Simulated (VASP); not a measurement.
# B16H3N17 in VASP: further runs

B16H3N17 is run at these levels: PBE; tasks: single point.

Program: VASP 6.6.1. These are calculated values, not measurements. Logs are shortened: lines on timing, memory, paths and dates and some standing lists are left out, and cuts for length are marked.

**1. The cell of the first run**

The cell holds a slab with vacuum, 36 atoms: a = 10.040 Å, b = 10.040 Å, c = 12.000 Å, α = 90.00°, β = 90.00°, γ = 120.00°.

**2. Single point, PBE**

INCAR

```
SYSTEM = B16H3N17
PREC = Accurate
ENCUT = 520
EDIFF = 1E-6
ISMEAR = 0
SIGMA = 0.02
LREAL = Auto
LASPH = .True.
NELM = 120
ALGO = Normal
ISIF = 2
LWAVE = .False.
LCHARG = .False.
GGA = PE
NBANDS = 92
GGA_COMPAT = .False.
NELMDL = -8
```

KPOINTS

```
Automatic mesh
0
Gamma
  1 1 1
  0 0 0
```

POSCAR

```
B16H3N17
1.0
   10.0400000000      0.0000000000      0.0000000000
   -5.0200000000      8.6948950000      0.0000000000
    0.0000000000      0.0000000000     12.0000000000
B N H
16 17 3
Direct
   -0.0076982820     -0.0051472046      0.0622563322
   -0.0077036443      0.2447753778      0.0622100291
   -0.0076315445      0.4948156320      0.0620133070
   -0.0076256087      0.7448712238      0.0620553100
    0.2424169925     -0.0051560521      0.0622198396
    0.2423389548      0.2448283482      0.0623794431
    0.2423922906      0.4948789625      0.0621734932
    0.2425779486      0.7449488874      0.0614538437
    0.4924035627     -0.0052966179      0.0619047106
    0.4923196001      0.2447447660      0.0623093191
    0.4923157938      0.4948743085      0.0623113039
    0.4923753195      0.7450184648      0.0618301777
    0.7421603604     -0.0052317454      0.0619708642
    0.7422430396      0.2446411262      0.0618302102
    0.7423043028      0.4948038830      0.0621155554
    0.7422542673      0.7449179782      0.0619458466
    0.1590154077      0.0781692352      0.0623635201
    0.1590135706      0.3281643631      0.0623289745
    0.1590063860      0.5781535792      0.0619005552
    0.1590084809      0.8281722562      0.0619563998
    0.4090290470      0.0781411677      0.0622484611
    0.4090098746      0.3281635992      0.0624193588
    0.4090243508      0.5782036215      0.0622406104
    0.4089685282      0.8281416391      0.0605673320
    0.6590268084      0.0781914784      0.0611996761
    0.6590017140      0.3281569316      0.0621234035
    0.6590001029      0.5781661111      0.0621785699
    0.6590159876      0.8281593387      0.0614435721
    0.9089857150      0.0781553634      0.0622396230
    0.9090068417      0.3281576772      0.0620457520
    0.9090062617      0.5781636098      0.0620285589
    0.9090060035      0.8281711022      0.0621258222
    0.5316925139      0.9027101362      0.3673612312
    0.5668698089      0.8320156700      0.4012401096
    0.5921951576      1.0056112882      0.4078155750
    0.4195012857      0.8584609935      0.3908590089
```

Potentials or basis: VASP PAW PBE potentials, release 64 (B, N, H).

Command:

```
$ cat potpaw_PBE.64/B/POTCAR potpaw_PBE.64/N/POTCAR potpaw_PBE.64/H/POTCAR > POTCAR
$ mpirun -np 1 vasp_gam > vasp.out
```

OUTCAR:

```text
SYSTEM = B16H3N17
   PREC = Accurate
   ENCUT = 520
   EDIFF = 1E-6
   ISMEAR = 0
   LREAL = Auto
   LASPH = .True.
   NELM = 120
   ISIF = 2
   GGA = PE
   NELMDL = -8

 ion  position               nearest neighbor table
   1  0.992  0.995  0.062-  29 1.45  32 1.45  17 1.45
   2  0.992  0.245  0.062-  29 1.45  30 1.45  18 1.45
   3  0.992  0.495  0.062-  19 1.45  30 1.45  31 1.45
   4  0.992  0.745  0.062-  20 1.45  32 1.45  31 1.45
   5  0.242  0.995  0.062-  21 1.45  20 1.45  17 1.45
   6  0.242  0.245  0.062-  17 1.45  18 1.45  22 1.45
[... 25 lines left out ...]
  32  0.909  0.828  0.062-   4 1.45   1 1.45  16 1.45
  33  0.532  0.903  0.367-  35 1.02  34 1.02  36 1.02
  34  0.567  0.832  0.401-  33 1.02
  35  0.592  0.006  0.408-  33 1.02
  36  0.420  0.858  0.391-  33 1.02

  LATTYP: Found a hexagonal cell.
 ALAT       =    10.0400000000
 C/A-ratio  =     1.1952191235

  Lattice vectors:

 A1 = (  10.0400000000,   0.0000000000,   0.0000000000)
 A2 = (  -5.0200000000,   8.6948950000,   0.0000000000)
 A3 = (   0.0000000000,   0.0000000000,  12.0000000000)

Analysis of symmetry for initial positions (statically):
=====================================================================
 Subroutine PRICEL returns:
 Original cell was already a primitive cell.

 Routine SETGRP: Setting up the symmetry group for a
 hexagonal supercell.

 Subroutine GETGRP returns: Found  1 space group operations
 (whereof  1 operations were pure point group operations)
 out of a pool of 24 trial point group operations.

The static configuration has the point symmetry C_1 .

Analysis of symmetry for dynamics (positions and initial velocities):
=====================================================================
 Subroutine PRICEL returns:
 Original cell was already a primitive cell.

 Routine SETGRP: Setting up the symmetry group for a
 hexagonal supercell.

 Subroutine GETGRP returns: Found  1 space group operations
 (whereof  1 operations were pure point group operations)
 out of a pool of 24 trial point group operations.

The dynamic configuration has the point symmetry C_1 .

 Subroutine INISYM returns: Found  1 space group operations
 (whereof  1 operations are pure point group operations),
 and found     1 'primitive' translations

----------------------------------------------------------------------------------------

                                     Primitive cell

  volume of cell :    1047.5609

  direct lattice vectors                    reciprocal lattice vectors
    10.040000000  0.000000000  0.000000000     0.099601594  0.057505007  0.000000000
    -5.020000000  8.694895000  0.000000000     0.000000000  0.115010014  0.000000000
     0.000000000  0.000000000 12.000000000     0.000000000  0.000000000  0.083333333

  length of vectors
    10.040000000 10.039999953 12.000000000     0.115010014  0.115010014  0.083333333

  position of ions in fractional coordinates (direct lattice)
     0.992301718  0.994852795  0.062256332
     0.992296356  0.244775378  0.062210029
     0.992368455  0.494815632  0.062013307
     0.992374391  0.744871224  0.062055310
     0.242416992  0.994843948  0.062219840
     0.242338955  0.244828348  0.062379443
[... 28 lines left out ...]
     0.592195158  0.005611288  0.407815575
     0.419501286  0.858460994  0.390859009

  ion indices of the primitive-cell ions
   primitive index   ion index
                 1           1
                 2           2
                 3           3
                 4           4
                 5           5
                 6           6
[... 28 lines left out ...]
                35          35
                36          36

----------------------------------------------------------------------------------------

 KPOINTS: Automatic mesh

Automatic generation of k-mesh.
 Grid dimensions read from file:
 generate k-points for:    1    1    1

 Generating k-lattice:

  Cartesian coordinates                     Fractional coordinates (reciprocal lattice)
     0.099601594  0.057505007  0.000000000     1.000000000  0.000000000  0.000000000
     0.000000000  0.115010014  0.000000000     0.000000000  1.000000000  0.000000000
     0.000000000  0.000000000  0.083333333     0.000000000  0.000000000  1.000000000

  Length of vectors
     0.115010014  0.115010014  0.083333333

  Shift w.r.t. Gamma in fractional coordinates (k-lattice)
     0.000000000  0.000000000  0.000000000

 Subroutine IBZKPT returns following result:
 ===========================================

 Found      1 irreducible k-points:

 Following reciprocal coordinates:
            Coordinates               Weight
  0.000000  0.000000  0.000000      1.000000
   k-points           NKPTS =      1   k-points in BZ     NKDIM =      1   number of bands    NBANDS=     92
   number of dos      NEDOS =    301   number of ions     NIONS =     36
   total plane-waves  NPLWV = 576000
   dimension x,y,z NGX =    80 NGY =   80 NGZ =   90
   dimension x,y,z NGXF=   160 NGYF=  160 NGZF=  180
   ions per type =              16  17   3
   NGX,Y,Z   is equivalent  to a cutoff of  13.25, 13.25, 12.47 a.u.
   NGXF,Y,Z  is equivalent  to a cutoff of  26.49, 26.49, 24.94 a.u.
 SYSTEM =  B16H3N17
   PREC   = accura    normal or accurate (medium, high low for compatibility)
   ISTART =      0    job   : 0-new  1-cont  2-samecut
   ICHARG =      2    charge: 1-file 2-atom 10-const
   ISPIN  =      1    spin polarized calculation?
   LNONCOLLINEAR =      F non collinear calculations
   LSORBIT =      F    spin-orbit coupling
   LASPH  =      T    aspherical Exc in radial PAW
   ENCUT  =  520.0 eV  38.22 Ry    6.18 a.u.  18.67 18.67 22.31*2*pi/ulx,y,z
   NELM   =    120;   NELMIN=  2; NELMDL= -8     # of ELM steps
   EDIFF  = 0.1E-05   stopping-criterion for ELM
   LREAL  =      T    real-space projection
   EDIFFG = 0.1E-04   stopping-criterion for IOM
   NSW    =      0    number of steps for IOM
[... 5 lines left out ...]
   TEBEG  =    0.0;   TEEND  =   0.0 temperature during run
   PSTRESS=    0.0 pullay stress
   NELECT =     136.0000    total number of electrons
   NUPDOWN=      -1.0000    fix difference up-down
   EMIN   =  10.00;   EMAX   =-10.00  energy-range for DOS
   EFERMI =   0.00;   METHOD = LEGACY
   ISMEAR =     0;   SIGMA  =   0.02  broadening in eV -4-tet -1-fermi 0-gaus
   EFERMI_NEDOS =   21; number of points for ismear=-14 and -15
   IALGO  =     38    algorithm
   IMIX   =      4    mixing-type and parameters
     AMIX     =   0.40;   BMIX     =  1.00
     AMIX_MAG =   1.60;   BMIX_MAG =  1.00
  volume/ion in A,a.u.               =      29.10       196.37
  Fermi-wavevector in a.u.,A,eV,Ry     =   0.828949  1.566487  9.349341  0.687157
  Thomas-Fermi vector in A             =   1.941413
   LORBIT       =      0    0 simple, 1 ext, 2 COOP (PROOUT), +10 PAW based schemes
   GGA     = PE    functional components
   LHFCALC =     F    Hartree Fock is set to
   AEXX    =    0.0000 exact exchange contribution
   IVDW    =     0    specifies the selected vdW correction
   LEPSILON=     F    determine dielectric tensor
   LRPA    =     F    only Hartree local field effects (RPA)
 non-spin polarized calculation
 Gauss-broadening in eV      SIGMA  =   0.02
  energy-cutoff  :      520.00
  volume of cell :     1047.56
 maximum number of plane-waves:     14138
 NGX is ok and might be reduce to    80
   NGX = 37   NGY = 37   NGZ = 45

 number of electron     135.9999992 magnetization

 Free energy of the ion-electron system (eV)
  ---------------------------------------------------
  ext. energy  EPLUGINS =         0.00000000
  ---------------------------------------------------
  free energy    TOTEN  =      -300.90971771 eV

  energy without entropy =     -300.90971771  energy(sigma->0) =     -300.90971771

 E-fermi :  -3.8417     XC(G=0):  -3.8620

 val. band max:       -3.9498045575   @ k =   0.0000   0.0000   0.0000
 cond. band min:       0.9644403155   @ k =   0.0000   0.0000   0.0000
 fundamental gap:      4.9142448730
 Fermi energy:        -3.8417468498

 k-point     1 :       0.0000    0.0000    0.0000
  band No.  band energies     occupation
      1     -20.9405      2.00000
      2     -19.8089      2.00000
      3     -19.8035      2.00000
      4     -19.8033      2.00000
      5     -19.7868      2.00000
      6     -19.7866      2.00000
[... 72 lines left out ...]
     79       2.4208      0.00000
     80       2.5306      0.00000
 [bands above 80 left out]

------------------------ aborting loop because EDIFF is reached ----------------------------------------

  FORCE on cell =-STRESS in cart. coord.  units (eV):
  Direction    XX          YY          ZZ          XY          YZ          ZX
  --------------------------------------------------------------------------------------
  -------------------------------------------------------------------------------------
  Total        1.5174173      1.5474676     -0.3940627      0.0118063      0.0103145      0.0157950
  in kB        2.3207924      2.3667526     -0.6026937      0.0180569      0.0157753      0.0241575
  external PRESSURE =       1.3616171 kB  Pullay stress =       0.0000000 kB

 VOLUME and BASIS-vectors are now :
 -----------------------------------------------------------------------------
  energy-cutoff  :      520.00
  volume of cell :     1047.56
      direct lattice vectors                 reciprocal lattice vectors
    10.040000000  0.000000000  0.000000000     0.099601594  0.057505007  0.000000000
    -5.020000000  8.694895000  0.000000000     0.000000000  0.115010014  0.000000000
     0.000000000  0.000000000 12.000000000     0.000000000  0.000000000  0.083333333

 POSITION                                       TOTAL-FORCE (eV/Angst)
 -----------------------------------------------------------------------------------
      4.96855      8.65014      0.74708        -0.001581      0.000191      0.000255
      8.73388      2.12830      0.74652        -0.001641     -0.001514      0.000706
      7.47940      4.30237      0.74416        -0.003616     -0.003449     -0.002721
      6.22419      6.47658      0.74466        -0.003382     -0.001700     -0.002607
     -2.56025      8.65006      0.74664         0.005755      0.004224     -0.002884
      1.20404      2.12876      0.74855         0.002453      0.001066      0.002663
[... 28 lines left out ...]
      5.91747      0.04879      4.89379        -0.001131      0.005187     -0.021685
     -0.09768      7.46423      4.69031         0.014274      0.008248     -0.025567
 -----------------------------------------------------------------------------------
    total drift:                               -0.006879      0.000862     -0.001314

  FREE ENERGIE OF THE ION-ELECTRON SYSTEM (eV)
  ---------------------------------------------------
  free  energy   TOTEN  =      -300.9097177064 eV

  energy  without entropy=     -300.9097177064  energy(sigma->0) =     -300.90971771
```

It took 11 min on 1 thread of Intel Xeon 8259CL, shared host; peak memory 1 GiB.

What came out:

| Item | Value |
| --- | --- |
| Free energy | -300.9097 eV |
| Largest force | 0.073 eV/Å |
| Band gap on the k mesh | 4.91 eV |

Forces in eV/Å, atoms in the order of the input:
```
B   -0.002  0.000  0.000
B   -0.002 -0.002  0.001
B   -0.004 -0.003 -0.003
B   -0.003 -0.002 -0.003
B    0.006  0.004 -0.003
B    0.002  0.001  0.003
B    0.005  0.001 -0.003
B   -0.007 -0.003  0.003
B    0.009  0.000  0.000
B    0.003 -0.003  0.000
B   -0.001  0.002 -0.001
B    0.002  0.009 -0.001
B   -0.003  0.001  0.000
B    0.000 -0.004  0.003
B   -0.001 -0.002  0.000
B   -0.001  0.001  0.001
N   -0.002 -0.001  0.000
N   -0.001  0.000  0.000
N    0.001  0.007  0.001
N    0.005 -0.003  0.001
N   -0.009  0.002  0.000
N   -0.003 -0.001  0.000
N   -0.002 -0.008  0.001
N   -0.003 -0.004 -0.001
N   -0.001  0.002 -0.003
N   -0.001  0.003 -0.001
N    0.001 -0.001  0.000
N    0.001 -0.003 -0.001
N    0.002  0.000  0.000
N    0.002  0.003  0.000
N    0.001  0.002  0.002
N    0.002  0.000  0.001
N   -0.014 -0.009  0.071
H    0.003 -0.002 -0.023
H   -0.001  0.005 -0.022
H    0.014  0.008 -0.026
```

Caveat: the k points lie up to 0.72 Å⁻¹ apart; there is no dipole correction, which matters where the two faces differ.

**3. Single point, PBE**

INCAR

```
SYSTEM = B16H3N17
  PREC = Accurate
  ENCUT = 520
  EDIFF = 1E-6
  ISMEAR = 0
  SIGMA = 0.02
  LREAL = Auto
  LASPH = .TRUE.
  NELM = 120
  ALGO = Normal
  ISIF = 2
  LWAVE = .FALSE.
  LCHARG = .FALSE.
  GGA = PE
  NBANDS = 92
  GGA_COMPAT = .FALSE.
  NELMDL = -8
```

KPOINTS

```
regular mesh
0
G
  1 1 1
  0 0 0
```

POSCAR

```
B16H3N17
1.0
   10.0400000000      0.0000000000      0.0000000000
   -5.0200000000      8.6948950000      0.0000000000
    0.0000000000      0.0000000000     12.0000000000
B N H
16 17 3
Direct
   -0.0076982803     -0.0051471582      0.0622563333
   -0.0077036578      0.2447753538      0.0622100000
   -0.0076315246      0.4948156361      0.0620133333
   -0.0076256476      0.7448712147      0.0620553333
    0.2424170129     -0.0051560140      0.0622198333
    0.2423389875      0.2448283734      0.0623794167
    0.2423922921      0.4948790066      0.0621735000
    0.2425779093      0.7449488464      0.0614538333
    0.4924035568     -0.0052966712      0.0619047500
    0.4923195917      0.2447447612      0.0623093333
    0.4923157312      0.4948742912      0.0623113333
    0.4923753492      0.7450184275      0.0618301667
    0.7421602924     -0.0052318056      0.0619708333
    0.7422430785      0.2446411371      0.0618302500
    0.7423043430      0.4948039051      0.0621155833
    0.7422543306      0.7449180237      0.0619458333
    0.1590153777      0.0781692016      0.0623635000
    0.1590135745      0.3281643999      0.0623290000
    0.1590063905      0.5781536177      0.0619005833
    0.1590084498      0.8281722781      0.0619564167
    0.4090290357      0.0781411391      0.0622485000
    0.4090098851      0.3281635948      0.0624193333
    0.4090243335      0.5782036471      0.0622405833
    0.4089685519      0.8281416854      0.0605673333
    0.6590268325      0.0781915135      0.0611996667
    0.6590016693      0.3281569243      0.0621234167
    0.6590001088      0.5781661538      0.0621785833
    0.6590160531      0.8281593970      0.0614435833
    0.9089857679      0.0781554004      0.0622395833
    0.9090068527      0.3281577293      0.0620457500
    0.9090063138      0.5781636236      0.0620285833
    0.9090059823      0.8281711280      0.0621258333
    0.5316925269      0.9027101535      0.3673612500
    0.5668697936      0.8320156828      0.4012400833
    0.5921952111      1.0056113386      0.4078155833
    0.4195013020      0.8584609705      0.3908590000
```

Potentials or basis: VASP PAW PBE potentials, release 64 (B, N, H).

Command:

```
$ cat potpaw_PBE.64/B/POTCAR potpaw_PBE.64/N/POTCAR potpaw_PBE.64/H/POTCAR > POTCAR
$ mpirun -np 1 vasp_gam > vasp.out
```

It took 11 min on 1 thread of Intel Xeon 8259CL, shared host; peak memory 1 GiB.

Results (log left out):

```yaml
Free_energy: -300.9097 eV
Largest_force: 0.073 eV/Å
Band_gap_on_the_k_mesh: 4.91 eV
```

Forces on the atoms (eV/Å):
```
B   -0.002  0.000  0.000
B   -0.002 -0.001  0.001
B   -0.004 -0.003 -0.003
B   -0.003 -0.002 -0.003
B    0.006  0.004 -0.003
B    0.002  0.001  0.003
B    0.005  0.001 -0.003
B   -0.007 -0.003  0.004
B    0.009  0.000  0.000
B    0.003 -0.003  0.000
B   -0.001  0.002 -0.001
B    0.002  0.009 -0.001
B   -0.003  0.001  0.000
B    0.000 -0.004  0.003
B   -0.001 -0.002  0.000
B   -0.001  0.001  0.001
N   -0.002 -0.001  0.000
N   -0.001  0.000  0.000
N    0.001  0.007  0.001
N    0.005 -0.003  0.001
N   -0.009  0.002  0.000
N   -0.003 -0.001  0.000
N   -0.002 -0.008  0.001
N   -0.003 -0.004 -0.001
N   -0.001  0.002 -0.003
N   -0.001  0.003 -0.001
N    0.001 -0.001  0.000
N    0.001 -0.003 -0.001
N    0.002  0.000  0.000
N    0.002  0.003  0.000
N    0.001  0.002  0.002
N    0.002  0.000  0.001
N   -0.014 -0.009  0.071
H    0.003 -0.002 -0.023
H   -0.001  0.005 -0.022
H    0.014  0.008 -0.026
```

Levels at points of the mesh, in eV from the valence-band top:
| k point | band 66 | band 67 | band 68 | band 69 | band 70 | band 71 |
| --- | --- | --- | --- | --- | --- | --- |
| (0.00, 0.00, 0.00) | -0.26 | -0.26 | 0.00 | 4.91 | 5.42 | 5.42 |

Caveat: the k points lie up to 0.72 Å⁻¹ apart; there is no dipole correction, which matters where the two faces differ.

(Part 1 of 2 ends here.)
